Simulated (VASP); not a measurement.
# BiPt3 (P1) in VASP: further runs

The runs below take BiPt3 through single point, with PBE+D4.

Everything below comes from runs of VASP 6.6.1. Logs are shortened: lines on timing, memory, paths and dates and some standing lists are left out, and cuts for length are marked.

### Step 1. The cell of the first run

The typed cell holds 4 atoms: a = 4.246 Å, b = 4.184 Å, c = 4.152 Å, α = 90.50°, β = 90.92°, γ = 89.28°.

### Step 2. Single point, PBE+D4

INCAR

```
  PREC = Accurate
  ENCUT = 520
  EDIFF = 1E-6
  ISMEAR = 1
  SIGMA = 0.05
  LREAL = False
  LASPH = True
  NELM = 80
  ALGO = Normal
  ISIF = 2
  LWAVE = False
  LCHARG = False
  GGA = PE
  IVDW = 13
  NBANDS = 30
```

KPOINTS

```
Automatic mesh
0
Gamma
  4 4 4
```

POSCAR

```
BiPt3
1.0
    4.2461394192      0.0262860433     -0.0335339231
    0.0262860433      4.1837836932     -0.0181596327
   -0.0335339231     -0.0181596327      4.1514976833
Bi Pt
1 3
Direct
    0.9300000000      0.9932400000      0.9601700000
    0.0006700000      0.4843600000      0.5018600000
    0.5310400000      0.0087000000      0.5046500000
    0.5212500000      0.5225600000      0.0232200000
```

Potentials or basis: VASP PAW PBE potentials, release 64 (Bi_d, Pt).

Run with:

```
$ cat potpaw_PBE.64/Bi_d/POTCAR potpaw_PBE.64/Pt/POTCAR > POTCAR
$ mpirun -np 1 vasp_std > vasp.out
```

OUTCAR:

```text
PREC = Accurate
   ENCUT = 520
   EDIFF = 1E-6
   ISMEAR = 1
   LREAL = False
   LASPH = True
   NELM = 80
   ISIF = 2
   GGA = PE
   IVDW = 13

 ion  position               nearest neighbor table
   1  0.930  0.993  0.960-   3 2.52   4 2.66   4 2.81   2 2.83   3 2.85   2 2.86   2 3.05   2 3.12
                             4 3.18   3 3.20   4 3.37   3 3.38
   2  0.001  0.484  0.502-   4 2.83   1 2.83   3 2.84   1 2.86   3 2.95   3 2.99   4 3.00   4 3.00
                             1 3.05   4 3.07   1 3.12   3 3.16
   3  0.531  0.009  0.505-   1 2.52   2 2.84   4 2.84   1 2.85   2 2.95   4 2.95   4 2.98   2 2.99
                             4 3.03   2 3.16   1 3.20   1 3.38
   4  0.521  0.523  0.023-   1 2.66   1 2.81   2 2.83   3 2.84   3 2.95   3 2.98   2 3.00   2 3.00
                             3 3.03   2 3.07   1 3.18   1 3.37

  LATTYP: Found a triclinic cell.
 ALAT       =     4.1516728328
 B/A-ratio  =     1.4134787363
 C/A-ratio  =     1.0228053522
 COS(alpha) =     0.0024031888
 COS(beta)  =     0.0160006554
 COS(gamma) =     0.7012253414

  Lattice vectors:

 A1 = (  -0.0335339231,  -0.0181596327,   4.1514976833)
 A2 = (  -0.0072478798,   4.1656240605,   4.1333380506)
 A3 = (  -4.2461394192,  -0.0262860433,   0.0335339231)

Analysis of symmetry for initial positions (statically):
=====================================================================
 Subroutine PRICEL returns:
 Original cell was already a primitive cell.

 Routine SETGRP: Setting up the symmetry group for a
 triclinic supercell.

 Subroutine GETGRP returns: Found  1 space group operations
 (whereof  1 operations were pure point group operations)
 out of a pool of  2 trial point group operations.

The static configuration has the point symmetry C_1 .

Analysis of symmetry for dynamics (positions and initial velocities):
=====================================================================
 Subroutine PRICEL returns:
 Original cell was already a primitive cell.

 Routine SETGRP: Setting up the symmetry group for a
 triclinic supercell.

 Subroutine GETGRP returns: Found  1 space group operations
 (whereof  1 operations were pure point group operations)
 out of a pool of  2 trial point group operations.

The dynamic configuration has the point symmetry C_1 .

 Subroutine INISYM returns: Found  1 space group operations
 (whereof  1 operations are pure point group operations),
 and found     1 'primitive' translations

----------------------------------------------------------------------------------------

                                     Primitive cell

  volume of cell :      73.7421

  direct lattice vectors                    reciprocal lattice vectors
     4.246139419  0.026286043 -0.033533923     0.235532131 -0.001471581  0.001896085
     0.026286043  4.183783693 -0.018159633    -0.001471581  0.239031825  0.001033695
    -0.033533923 -0.018159633  4.151497683     0.001896085  0.001033695  0.240896763

  length of vectors
     4.246353194  4.183905678  4.151672833     0.235544360  0.239038590  0.240906443

  position of ions in fractional coordinates (direct lattice)
     0.930000000  0.993240000  0.960170000
     0.000670000  0.484360000  0.501860000
     0.531040000  0.008700000  0.504650000
     0.521250000  0.522560000  0.023220000

  ion indices of the primitive-cell ions
   primitive index   ion index
                 1           1
                 2           2
                 3           3
                 4           4

----------------------------------------------------------------------------------------

 KPOINTS: Automatic mesh

Automatic generation of k-mesh.
 Grid dimensions read from file:
 generate k-points for:    4    4    4

 Generating k-lattice:

  Cartesian coordinates                     Fractional coordinates (reciprocal lattice)
     0.058883033 -0.000367895  0.000474021     0.250000000  0.000000000 -0.000000000
    -0.000367895  0.059757956  0.000258424    -0.000000000  0.250000000  0.000000000
     0.000474021  0.000258424  0.060224191    -0.000000000 -0.000000000  0.250000000

  Length of vectors
     0.058886090  0.059759648  0.060226611

  Shift w.r.t. Gamma in fractional coordinates (k-lattice)
     0.000000000  0.000000000  0.000000000

 Subroutine IBZKPT returns following result:
 ===========================================

 Found     36 irreducible k-points:

 Following reciprocal coordinates:
            Coordinates               Weight
  0.000000  0.000000  0.000000      1.000000
  0.250000  0.000000  0.000000      2.000000
  0.500000  0.000000  0.000000      1.000000
 -0.000000  0.250000  0.000000      2.000000
  0.250000  0.250000  0.000000      2.000000
  0.500000  0.250000  0.000000      2.000000
[... 16 lines left out ...]
  0.000000 -0.250000  0.250000      2.000000
  0.250000 -0.250000  0.250000      2.000000
 [... further k-points ...]
   k-points           NKPTS =     36   k-points in BZ     NKDIM =     36   number of bands    NBANDS=     30
   number of dos      NEDOS =    301   number of ions     NIONS =      4
   total plane-waves  NPLWV =  32768
   dimension x,y,z NGX =    32 NGY =   32 NGZ =   32
   dimension x,y,z NGXF=    64 NGYF=   64 NGZF=   64
   ions per type =               1   3
   NGX,Y,Z   is equivalent  to a cutoff of  12.53, 12.72, 12.81 a.u.
   NGXF,Y,Z  is equivalent  to a cutoff of  25.06, 25.43, 25.63 a.u.
 SYSTEM =  unknown system
   PREC   = accura    normal or accurate (medium, high low for compatibility)
   ISTART =      0    job   : 0-new  1-cont  2-samecut
   ICHARG =      2    charge: 1-file 2-atom 10-const
   ISPIN  =      1    spin polarized calculation?
   LNONCOLLINEAR =      F non collinear calculations
   LSORBIT =      F    spin-orbit coupling
   LASPH  =      T    aspherical Exc in radial PAW
   ENCUT  =  520.0 eV  38.22 Ry    6.18 a.u.   7.90  7.78  7.72*2*pi/ulx,y,z
   NELM   =     80;   NELMIN=  2; NELMDL= -5     # of ELM steps
   EDIFF  = 0.1E-05   stopping-criterion for ELM
   LREAL  =      F    real-space projection
   EDIFFG = 0.1E-04   stopping-criterion for IOM
   NSW    =      0    number of steps for IOM
   IBRION =     -1    ionic relax: 0-MD 1-quasi-New 2-CG
   NFREE  =      0    steps in history (QN), initial steepest desc. (CG)
   ISIF   =      2    stress and relaxation
   ISYM   =      2    0-nonsym 1-usesym 2-fastsym
   POTIM  = 0.5000    time-step for ionic-motion
   TEBEG  =    0.0;   TEEND  =   0.0 temperature during run
   PSTRESS=    0.0 pullay stress
   NELECT =      45.0000    total number of electrons
   NUPDOWN=      -1.0000    fix difference up-down
   EMIN   =  10.00;   EMAX   =-10.00  energy-range for DOS
   EFERMI =   0.00;   METHOD = LEGACY
   ISMEAR =     1;   SIGMA  =   0.05  broadening in eV -4-tet -1-fermi 0-gaus
   EFERMI_NEDOS =   21; number of points for ismear=-14 and -15
   IALGO  =     38    algorithm
   IMIX   =      4    mixing-type and parameters
     AMIX     =   0.40;   BMIX     =  1.00
     AMIX_MAG =   1.60;   BMIX_MAG =  1.00
  volume/ion in A,a.u.               =      18.44       124.41
  Fermi-wavevector in a.u.,A,eV,Ry     =   1.388589  2.624053 26.234483  1.928180
  Thomas-Fermi vector in A             =   2.512701
   LORBIT       =      0    0 simple, 1 ext, 2 COOP (PROOUT), +10 PAW based schemes
   GGA     = PE    functional components
   LHFCALC =     F    Hartree Fock is set to
   AEXX    =    0.0000 exact exchange contribution
   IVDW    =    13    specifies the selected vdW correction
   LEPSILON=     F    determine dielectric tensor
   LRPA    =     F    only Hartree local field effects (RPA)
 non-spin polarized calculation
 Methfessel and Paxton  Order N= 1 SIGMA  =   0.05
  energy-cutoff  :      520.00
  volume of cell :       73.74
 maximum number of plane-waves:      1996
   NGX = 15   NGY = 15   NGZ = 15

 number of electron      45.0000006 magnetization

 Free energy of the ion-electron system (eV)
  ---------------------------------------------------
  ext. energy  EPLUGINS =         0.00000000
  ---------------------------------------------------
  free energy    TOTEN  =       -21.41550404 eV

  energy without entropy =      -21.41440717  energy(sigma->0) =      -21.41513842

 E-fermi :  10.1886     XC(G=0): -12.4289

 val. band max:       10.1847582584   @ k =   0.5000   0.5000   0.2500
 cond. band min:      10.1889900301   @ k =   0.2500   0.2500   0.5000
 fundamental gap:      0.0042317717
 Fermi energy:        10.1885936909

 k-point     1 :       0.0000    0.0000    0.0000
  band No.  band energies     occupation
      1     -13.0120      2.00000
      2     -12.9793      2.00000
      3     -12.9741      2.00000
      4     -12.9667      2.00000
      5     -12.9581      2.00000
      6      -3.0787      2.00000
[... 22 lines left out ...]
     29      17.3522      0.00000
     30      17.7304      0.00000

 k-point     2 :       0.2500    0.0000    0.0000
  band No.  band energies     occupation
      1     -13.0084      2.00000
      2     -12.9775      2.00000
      3     -12.9709      2.00000
      4     -12.9572      2.00000
      5     -12.9555      2.00000
      6      -2.7139      2.00000
[... 22 lines left out ...]
     29      17.0442      0.00000
     30      18.0072      0.00000

 k-point     3 :       0.5000    0.0000    0.0000
  band No.  band energies     occupation
      1     -13.0047      2.00000
      2     -12.9760      2.00000
      3     -12.9681      2.00000
      4     -12.9560      2.00000
      5     -12.9437      2.00000
      6      -2.2428      2.00000
[... 22 lines left out ...]
     29      17.1693      0.00000
     30      17.3944      0.00000

 k-point     4 :      -0.0000    0.2500    0.0000
  band No.  band energies     occupation
      1     -13.0060      2.00000
      2     -12.9774      2.00000
      3     -12.9705      2.00000
      4     -12.9584      2.00000
      5     -12.9552      2.00000
      6      -2.6678      2.00000
[... 22 lines left out ...]
     29      17.0384      0.00000
     30      17.8441      0.00000

 k-point     5 :       0.2500    0.2500    0.0000
  band No.  band energies     occupation
      1     -13.0026      2.00000
      2     -12.9773      2.00000
      3     -12.9689      2.00000
      4     -12.9567      2.00000
      5     -12.9470      2.00000
      6      -2.3680      2.00000
[... 22 lines left out ...]
     29      17.9758      0.00000
     30      18.2206      0.00000
[... 526 lines left out ...]
     29      18.9920      0.00000
     30      21.3672      0.00000

 k-point    22 :      -0.2500    0.5000    0.2500
  band No.  band energies     occupation
      1     -13.0040      2.00000
      2     -12.9825      2.00000
      3     -12.9632      2.00000
      4     -12.9524      2.00000
      5     -12.9357      2.00000
      6      -1.8095      2.00000
[... 22 lines left out ...]
     29      17.5062      0.00000
     30      19.4348      0.00000

 k-point    23 :       0.0000   -0.2500    0.2500
  band No.  band energies     occupation
      1     -13.0017      2.00000
      2     -12.9784      2.00000
      3     -12.9619      2.00000
      4     -12.9572      2.00000
      5     -12.9524      2.00000
      6      -2.3186      2.00000
[... 22 lines left out ...]
     29      17.5490      0.00000
     30      18.1563      0.00000

 k-point    24 :       0.2500   -0.2500    0.2500
  band No.  band energies     occupation
      1     -12.9996      2.00000
      2     -12.9803      2.00000
      3     -12.9607      2.00000
      4     -12.9586      2.00000
      5     -12.9428      2.00000
      6      -2.0769      2.00000
[... 22 lines left out ...]
     29      18.2474      0.00000
     30      18.6570      0.00000

 [... further k-points ...]

------------------------ aborting loop because EDIFF is reached ----------------------------------------

  DFT-D4 for vdW energy calculation

  Edisp (eV):   -2.78089

  FORCE on cell =-STRESS in cart. coord.  units (eV):
  Direction    XX          YY          ZZ          XY          YZ          ZX
  --------------------------------------------------------------------------------------
  -------------------------------------------------------------------------------------
  Total       0.24319    -0.42136     1.02648     0.99633    -0.34781     1.91564
  in kB       5.28379    -9.15479    22.30203    21.64707    -7.55688    41.62072
  external pressure =        6.14 kB  Pullay stress =        0.00 kB

 VOLUME and BASIS-vectors are now :
 -----------------------------------------------------------------------------
  energy-cutoff  :      520.00
  volume of cell :       73.74
      direct lattice vectors                 reciprocal lattice vectors
     4.246139419  0.026286043 -0.033533923     0.235532131 -0.001471581  0.001896085
     0.026286043  4.183783693 -0.018159633    -0.001471581  0.239031825  0.001033695
    -0.033533923 -0.018159633  4.151497683     0.001896085  0.001033695  0.240896763

 POSITION                                       TOTAL-FORCE (eV/Angst)
 -----------------------------------------------------------------------------------
      3.94282      4.16251      3.93692         2.844006      0.324351      1.514640
     -0.00125      2.01736      2.07465         1.044168      0.253598     -0.225990
      2.23818      0.04119      2.07709        -2.382769      0.058228     -1.319070
      2.22626      2.19956      0.06943        -1.505405     -0.636178      0.030420
 -----------------------------------------------------------------------------------
    total drift:                                0.001462      0.000127      0.001054

  FREE ENERGIE OF THE ION-ELECTRON SYSTEM (eV)
  ---------------------------------------------------
  free  energy   TOTEN  =       -24.1963946659 eV

  energy  without entropy=      -24.1952977903  energy(sigma->0) =      -24.19602904
```

Wall time 20 s (1 thread of Intel Xeon 6975P-C (Granite Rapids), shared host); peak memory 0.22 GiB.

Results:

* Free energy: -24.1964 eV
* Pressure: 0.6 GPa
* Largest force: 3.238 eV/Å
* Dispersion energy per atom: -0.695 eV

Forces in eV/Å, atoms in the order of the input:
```
Bi   2.844  0.324  1.515
Pt   1.044  0.254 -0.226
Pt  -2.383  0.058 -1.319
Pt  -1.505 -0.636  0.030
```

Levels at points of the mesh, in eV from the Fermi level:
```
           k point  band 19  band 20  band 21  band 22  band 23  band 24  band 25  band 26
(0.00, 0.00, 0.00)    -1.19    -0.77    -0.45    -0.42    -0.16    -0.11    -0.07     4.70
(0.50, 0.00, 0.00)    -1.96    -1.87    -1.17    -0.18    -0.10     2.42     2.59     4.83
(0.00, 0.50, 0.00)    -2.03    -1.90    -1.21    -0.38    -0.08     2.95     3.08     4.36
(0.50, 0.50, 0.00)    -2.18    -1.96    -1.80    -1.63     0.46     0.52     3.17     5.16
(0.00, 0.00, 0.50)    -2.07    -1.94    -1.13    -0.45    -0.14     2.99     3.04     4.37
(0.50, 0.00, 0.50)    -2.16    -2.04    -1.88    -1.60     0.37     0.69     3.57     4.69
(0.00, 0.50, 0.50)    -2.17    -1.97    -1.74    -1.47     0.41     0.57     2.03     5.70
(0.50, 0.50, 0.50)    -1.97    -1.84    -1.20    -0.63    -0.50    -0.45    -0.27     2.60
```

Caveat: the k points lie up to 0.38 Å⁻¹ apart; spin-orbit coupling is left out, which moves the levels of the heavy elements; pairwise dispersion overbinds metals, which lowers pressure and volume; forces of over 1 eV/Å act on the atoms, so gaps and moduli don't describe the material at rest.

### Step 3. Single point, PBE+D4

This run uses another cell than the first one, of 18.62 Å³/atom, 1.010 times its volume.

INCAR

```
SYSTEM = BiPt3
PREC = Accurate ; ENCUT = 520
EDIFF = 1E-7 ; ISMEAR = 1
SIGMA = 0.05 ; LREAL = .FALSE.
LASPH = .TRUE. ; NELM = 100
ALGO = Normal ; ISIF = 2
LWAVE = .FALSE. ; LCHARG = .FALSE.
GGA = PE ; IVDW = 13
NBANDS = 30
```

KPOINTS

```
Automatic mesh
0
G
  4 4 4
  0 0 0
```

POSCAR

```
BiPt3
1.0
    4.2603169515      0.0263738104     -0.0336458903
    0.0263738104      4.1977530245     -0.0182202663
   -0.0336458903     -0.0182202663      4.1653592141
Bi Pt
1 3
Direct
    0.9300000000      0.9932400000      0.9601700000
    0.0006700000      0.4843600000      0.5018600000
    0.5310400000      0.0087000000      0.5046500000
    0.5212500000      0.5225600000      0.0232200000
```

Potentials or basis: VASP PAW PBE potentials, release 64 (Bi_d, Pt).

Run with:

```
$ cat potpaw_PBE.64/Bi_d/POTCAR potpaw_PBE.64/Pt/POTCAR > POTCAR
$ mpirun -np 1 vasp_std > vasp.out
```

Wall time 22 s (1 thread of Intel Xeon 6975P-C (Granite Rapids), shared host); peak memory 0.22 GiB.

Results (log left out):

```
Free energy                : -24.1959 eV
Pressure                   : -1.0 GPa
Largest force              : 3.075 eV/Å
Dispersion energy per atom : -0.689 eV
```

Forces in eV/Å, atoms in the order of the input:
```
Bi   2.700  0.309  1.441
Pt   0.987  0.242 -0.213
Pt  -2.266  0.060 -1.271
Pt  -1.420 -0.610  0.043
```

Stress tensor (GPa, compression positive):
```
-1.10  2.05  4.01
 2.05 -2.54 -0.72
 4.01 -0.72  0.51
```

Levels at points of the mesh, in eV from the Fermi level:
| k point | band 18 | band 19 | band 20 | band 21 | band 22 | band 23 | band 24 | band 25 | band 26 | band 27 |
| --- | --- | --- | --- | --- | --- | --- | --- | --- | --- | --- |
| (0.00, 0.00, 0.00) | -1.20 | -1.16 | -0.75 | -0.45 | -0.42 | -0.16 | -0.10 | -0.07 | 4.65 | 5.06 |
| (0.50, 0.00, 0.00) | -2.22 | -1.92 | -1.84 | -1.15 | -0.20 | -0.09 | 2.40 | 2.58 | 4.80 | 4.90 |
| (0.00, 0.50, 0.00) | -2.09 | -1.99 | -1.86 | -1.19 | -0.39 | -0.08 | 2.93 | 3.06 | 4.34 | 4.82 |
| (0.50, 0.50, 0.00) | -2.42 | -2.14 | -1.92 | -1.77 | -1.60 | 0.46 | 0.52 | 3.15 | 5.11 | 6.33 |
| (0.00, 0.00, 0.50) | -2.22 | -2.03 | -1.90 | -1.11 | -0.46 | -0.14 | 2.97 | 3.02 | 4.36 | 4.70 |
| (0.50, 0.00, 0.50) | -2.29 | -2.12 | -2.01 | -1.85 | -1.57 | 0.37 | 0.68 | 3.56 | 4.64 | 6.08 |
| (0.00, 0.50, 0.50) | -2.37 | -2.13 | -1.93 | -1.72 | -1.44 | 0.40 | 0.57 | 2.02 | 5.66 | 5.67 |
| (0.50, 0.50, 0.50) | -2.02 | -1.93 | -1.80 | -1.20 | -0.61 | -0.49 | -0.44 | -0.23 | 2.57 | 2.85 |

Caveat: the k points lie up to 0.38 Å⁻¹ apart; spin-orbit coupling is left out, which moves the levels of the heavy elements; pairwise dispersion overbinds metals, which lowers pressure and volume; forces of over 1 eV/Å act on the atoms, so gaps and moduli don't describe the material at rest.
